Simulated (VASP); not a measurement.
# S in VASP: notebook

Runs on S. Level: PBE. Tasks: electric field gradients.

Program: VASP 6.6.1. These are calculated values, not measurements. Logs are shortened: lines on timing, memory, paths and dates and some standing lists are left out, and cuts for length are marked.

**1. The cell of the first run**

Symmetry: I4/mmm, No. 139, tetragonal system. The conventional cell has a = 2.765 Å, b = 2.765 Å, c = 4.147 Å, α = 90.00°, β = 90.00°, γ = 90.00°. Within 3.6 Å of S (site symmetry 4/mmm) lie 12 S at 2.77 to 2.85 Å.

**2. Electric field gradients, PBE (z stretched by +4 % at fixed volume)**

INCAR reads:

```
PREC     = Accurate       # precision mode
ENCUT    = 520            # plane-wave cutoff, eV
EDIFF    = 1E-8           # SCF threshold, eV
ISMEAR   = -1             # smearing method
SIGMA    = 0.03           # smearing width, eV
LREAL    = False          # projectors in reciprocal space
LASPH    = True           # aspherical terms in the spheres
NELM     = 80             # most SCF steps
ALGO     = Normal         # electronic algorithm
ISIF     = 2              # what is computed and relaxed
LWAVE    = False          # write WAVECAR
LCHARG   = False          # write CHGCAR
GGA      = PE             # functional
LEFG     = True         
NBANDS   = 9              # bands
```

KPOINTS reads:

```
regular mesh
0
Gamma
  16 16 16
```

POSCAR reads:

```
S
1.0
    0.0000000000      1.9552371800      2.0737168471
    1.9552371800      0.0000000000      2.0737168471
    1.9552371800      1.9552371800      0.0000000000
S
1
Direct
    0.0000000000      0.0000000000      0.0000000000
```

Potentials or basis: VASP PAW PBE potentials, release 64 (S).

Started as:

```
$ cat potpaw_PBE.64/S/POTCAR > POTCAR
$ mpirun -np 1 vasp_std > vasp.out
```

OUTCAR:

```text
PREC = Accurate
   ENCUT = 520
   EDIFF = 1E-8
   ISMEAR = -1
   LREAL = False
   LASPH = True
   NELM = 80
   ISIF = 2
   GGA = PE

 ion  position               nearest neighbor table
   1  0.000  0.000  0.000-

  LATTYP: Found a body centered tetragonal cell.
 ALAT       =     2.7651229376
 C/A-ratio  =     1.4999093305

  Lattice vectors:

 A1 = (  -1.9552371800,   0.0000000000,   2.0737168471)
 A2 = (   1.9552371800,   0.0000000000,   2.0737168471)
 A3 = (   0.0000000000,   1.9552371800,  -2.0737168471)

Analysis of symmetry for initial positions (statically):
=====================================================================
 Subroutine PRICEL returns:
 Original cell was already a primitive cell.

 Routine SETGRP: Setting up the symmetry group for a
 body centered tetragonal supercell.

 Subroutine GETGRP returns: Found 16 space group operations
 (whereof 16 operations were pure point group operations)
 out of a pool of 16 trial point group operations.

The static configuration has the point symmetry D_4h.

Analysis of symmetry for dynamics (positions and initial velocities):
=====================================================================
 Subroutine PRICEL returns:
 Original cell was already a primitive cell.

 Routine SETGRP: Setting up the symmetry group for a
 body centered tetragonal supercell.

 Subroutine GETGRP returns: Found 16 space group operations
 (whereof 16 operations were pure point group operations)
 out of a pool of 16 trial point group operations.

The dynamic configuration has the point symmetry D_4h.

 Subroutine INISYM returns: Found 16 space group operations
 (whereof 16 operations are pure point group operations),
 and found     1 'primitive' translations

----------------------------------------------------------------------------------------

                                     Primitive cell

  volume of cell :      15.8554

  direct lattice vectors                    reciprocal lattice vectors
     0.000000000  1.955237180  2.073716847    -0.255723451  0.255723451  0.241112957
     1.955237180  0.000000000  2.073716847     0.255723451 -0.255723451  0.241112957
     1.955237180  1.955237180  0.000000000     0.255723451  0.255723451 -0.241112957

  length of vectors
     2.850132276  2.850132276  2.765122938     0.434654374  0.434654374  0.434654374

  position of ions in fractional coordinates (direct lattice)
     0.000000000  0.000000000  0.000000000

  ion indices of the primitive-cell ions
   primitive index   ion index
                 1           1

----------------------------------------------------------------------------------------

 KPOINTS: regular mesh

Automatic generation of k-mesh.
 Grid dimensions read from file:
 generate k-points for:   16   16   16

 Generating k-lattice:

  Cartesian coordinates                     Fractional coordinates (reciprocal lattice)
    -0.015982716  0.015982716  0.015069560     0.062500000  0.000000000  0.000000000
     0.015982716 -0.015982716  0.015069560     0.000000000  0.062500000  0.000000000
     0.015982716  0.015982716 -0.015069560     0.000000000  0.000000000  0.062500000

  Length of vectors
     0.027165898  0.027165898  0.027165898

  Shift w.r.t. Gamma in fractional coordinates (k-lattice)
     0.000000000  0.000000000  0.000000000

 Subroutine IBZKPT returns following result:
 ===========================================

 Found    349 irreducible k-points:

 Following reciprocal coordinates:
            Coordinates               Weight
  0.000000  0.000000  0.000000      1.000000
  0.062500 -0.000000  0.000000      8.000000
  0.125000 -0.000000  0.000000      8.000000
  0.187500 -0.000000  0.000000      8.000000
  0.250000 -0.000000  0.000000      8.000000
  0.312500 -0.000000  0.000000      8.000000
[... 16 lines left out ...]
 -0.125000  0.062500  0.000000      8.000000
 -0.062500  0.062500  0.000000      4.000000
 [... further k-points ...]
   k-points           NKPTS =    349   k-points in BZ     NKDIM =    349   number of bands    NBANDS=      9
   number of dos      NEDOS =    301   number of ions     NIONS =      1
   total plane-waves  NPLWV =  13824
   dimension x,y,z NGX =    24 NGY =   24 NGZ =   24
   dimension x,y,z NGXF=    48 NGYF=   48 NGZF=   48
   ions per type =               1
   NGX,Y,Z   is equivalent  to a cutoff of  14.00, 14.00, 14.43 a.u.
   NGXF,Y,Z  is equivalent  to a cutoff of  28.00, 28.00, 28.86 a.u.
 SYSTEM =  unknown system
   PREC   = accura    normal or accurate (medium, high low for compatibility)
   ISTART =      0    job   : 0-new  1-cont  2-samecut
   ICHARG =      2    charge: 1-file 2-atom 10-const
   ISPIN  =      1    spin polarized calculation?
   LNONCOLLINEAR =      F non collinear calculations
   LSORBIT =      F    spin-orbit coupling
   LASPH  =      T    aspherical Exc in radial PAW
   ENCUT  =  520.0 eV  38.22 Ry    6.18 a.u.   5.30  5.30  5.14*2*pi/ulx,y,z
   NELM   =     80;   NELMIN=  2; NELMDL= -5     # of ELM steps
   EDIFF  = 0.1E-07   stopping-criterion for ELM
   LREAL  =      F    real-space projection
   EDIFFG = 0.1E-06   stopping-criterion for IOM
   NSW    =      0    number of steps for IOM
   IBRION =     -1    ionic relax: 0-MD 1-quasi-New 2-CG
   NFREE  =      0    steps in history (QN), initial steepest desc. (CG)
   ISIF   =      2    stress and relaxation
   ISYM   =      2    0-nonsym 1-usesym 2-fastsym
   POTIM  = 0.5000    time-step for ionic-motion
   TEBEG  =    0.0;   TEEND  =   0.0 temperature during run
   PSTRESS=    0.0 pullay stress
   NELECT =       6.0000    total number of electrons
   NUPDOWN=      -1.0000    fix difference up-down
   EMIN   =  10.00;   EMAX   =-10.00  energy-range for DOS
   EFERMI =   0.00;   METHOD = LEGACY
   ISMEAR =    -1;   SIGMA  =   0.03  broadening in eV -4-tet -1-fermi 0-gaus
   EFERMI_NEDOS =   21; number of points for ismear=-14 and -15
   IALGO  =     38    algorithm
   IMIX   =      4    mixing-type and parameters
     AMIX     =   0.40;   BMIX     =  1.00
     AMIX_MAG =   1.60;   BMIX_MAG =  1.00
  volume/ion in A,a.u.               =      15.86       107.00
  Fermi-wavevector in a.u.,A,eV,Ry     =   1.184129  2.237680 19.077575  1.402162
  Thomas-Fermi vector in A             =   2.320350
   LORBIT       =      0    0 simple, 1 ext, 2 COOP (PROOUT), +10 PAW based schemes
   GGA     = PE    functional components
   LHFCALC =     F    Hartree Fock is set to
   AEXX    =    0.0000 exact exchange contribution
   IVDW    =     0    specifies the selected vdW correction
   LEPSILON=     F    determine dielectric tensor
   LRPA    =     F    only Hartree local field effects (RPA)
 non-spin polarized calculation
  energy-cutoff  :      520.00
  volume of cell :       15.86
 maximum number of plane-waves:       443
 NGX is ok and might be reduce to    24
   NGX = 11   NGY = 11   NGZ = 11

 number of electron       5.9999999 magnetization

 Free energy of the ion-electron system (eV)
  ---------------------------------------------------
  ext. energy  EPLUGINS =         0.00000000
  ---------------------------------------------------
  free energy    TOTEN  =        -2.84336761 eV

  energy without entropy =       -2.84087426  energy(sigma->0) =       -2.84212093

 E-fermi :   7.4511     XC(G=0): -11.1687

 val. band max:        7.4507567286   @ k =  -0.1875   0.1875   0.1250
 cond. band min:       7.4518960001   @ k =   0.3125   0.0625   0.2500
 fundamental gap:      0.0011392715
 Fermi energy:         7.4511100172

 k-point     1 :       0.0000    0.0000    0.0000
  band No.  band energies     occupation
      1      -9.2749      2.00000
      2      10.5371      0.00000
      3      10.6403      0.00000
      4      10.6403      0.00000
      5      19.0360      0.00000
      6      19.8535      0.00000
      7      19.8535      0.00000
      8      21.7792      0.00000
      9      23.7771      0.00000

 k-point     2 :       0.0625   -0.0000    0.0000
  band No.  band energies     occupation
      1      -9.1825      2.00000
      2      10.0824      0.00000
      3      10.4805      0.00000
      4      10.5910      0.00000
      5      19.1237      0.00000
      6      19.7341      0.00000
      7      20.0108      0.00000
      8      22.0906      0.00000
      9      23.5510      0.00000
[... 253 lines left out ...]
 k-point    24 :      -0.0625    0.0625    0.0000
  band No.  band energies     occupation
      1      -9.0192      2.00000
      2       9.3989      0.00000
      3      10.0435      0.00000
      4      10.6561      0.00000
      5      19.1796      0.00000
      6      19.7314      0.00000
      7      20.1198      0.00000
      8      22.4562      0.00000
      9      24.0188      0.00000

 [... further k-points ...]

------------------------ aborting loop because EDIFF is reached ----------------------------------------

  FORCE on cell =-STRESS in cart. coord.  units (eV):
  Direction    XX          YY          ZZ          XY          YZ          ZX
  --------------------------------------------------------------------------------------
  -------------------------------------------------------------------------------------
  Total       -0.1544742     -0.1544742      0.2707945      0.0000000     -0.0000000      0.0000000
  in kB      -15.6094685    -15.6094685     27.3635244      0.0000000     -0.0000000      0.0000000
  external PRESSURE =      -1.2851375 kB  Pullay stress =       0.0000000 kB

 VOLUME and BASIS-vectors are now :
 -----------------------------------------------------------------------------
  energy-cutoff  :      520.00
  volume of cell :       15.86
      direct lattice vectors                 reciprocal lattice vectors
     0.000000000  1.955237180  2.073716847    -0.255723451  0.255723451  0.241112957
     1.955237180  0.000000000  2.073716847     0.255723451 -0.255723451  0.241112957
     1.955237180  1.955237180  0.000000000     0.255723451  0.255723451 -0.241112957

 POSITION                                       TOTAL-FORCE (eV/Angst)
 -----------------------------------------------------------------------------------
      0.00000      0.00000      0.00000         0.000000      0.000000      0.000000
 -----------------------------------------------------------------------------------
    total drift:                                0.000000      0.000000     -0.000000

  FREE ENERGIE OF THE ION-ELECTRON SYSTEM (eV)
  ---------------------------------------------------
  free  energy   TOTEN  =        -2.8433676069 eV

  energy  without entropy=       -2.8408742556  energy(sigma->0) =       -2.84212093

 Electric field gradients (V/A^2)
---------------------------------------------------------------------
 ion       V_xx      V_yy      V_zz      V_xy      V_xz      V_yz
---------------------------------------------------------------------
   1      10.094    10.094   -20.188    -0.001     0.000     0.000
---------------------------------------------------------------------

 Electric field gradients after diagonalization (V/A^2)
 (convention: |V_zz| > |V_xx| > |V_yy|)
----------------------------------------------------------------------
 ion       V_xx      V_yy      V_zz     asymmetry (V_yy - V_xx)/ V_zz
----------------------------------------------------------------------
   1      10.095    10.093   -20.188       0.000
----------------------------------------------------------------------

           NMR quadrupolar parameters

 Cq : quadrupolar parameter    Cq=e*Q*V_zz/h
 eta: asymmetry parameters     (V_yy - V_xx)/ V_zz
 Q  : nuclear electric quadrupole moment in mb (millibarn)
----------------------------------------------------------------------
 ion       Cq(MHz)       eta       Q (mb)
----------------------------------------------------------------------
   1      -0.049       0.000       1.000
----------------------------------------------------------------------
```

Run time: 74 s. Hardware: 1 thread of AMD EPYC 7R13, shared host; peak memory 0.13 GiB.

What came out:

| Item | Value |
| --- | --- |
| Free energy | -2.8434 eV |
| Pressure | -0.1 GPa |
| Band gap on the k mesh | zero (bands 3 and 4 overlap by 5.84 eV) |
| Largest electric field gradient by atom | S -20.2 V/Å² |

Electric field gradients, principal values (V/Å²):
| atom | least | middle | greatest (by size) |
| --- | --- | --- | --- |
| 1 S | 10.093 | 10.095 | -20.188 |

Caveat: without QUAD_EFG the Cq values of the log hold for a quadrupole moment of 1 mb, not for the nuclei.

(Part 1 of 2 ends here.)
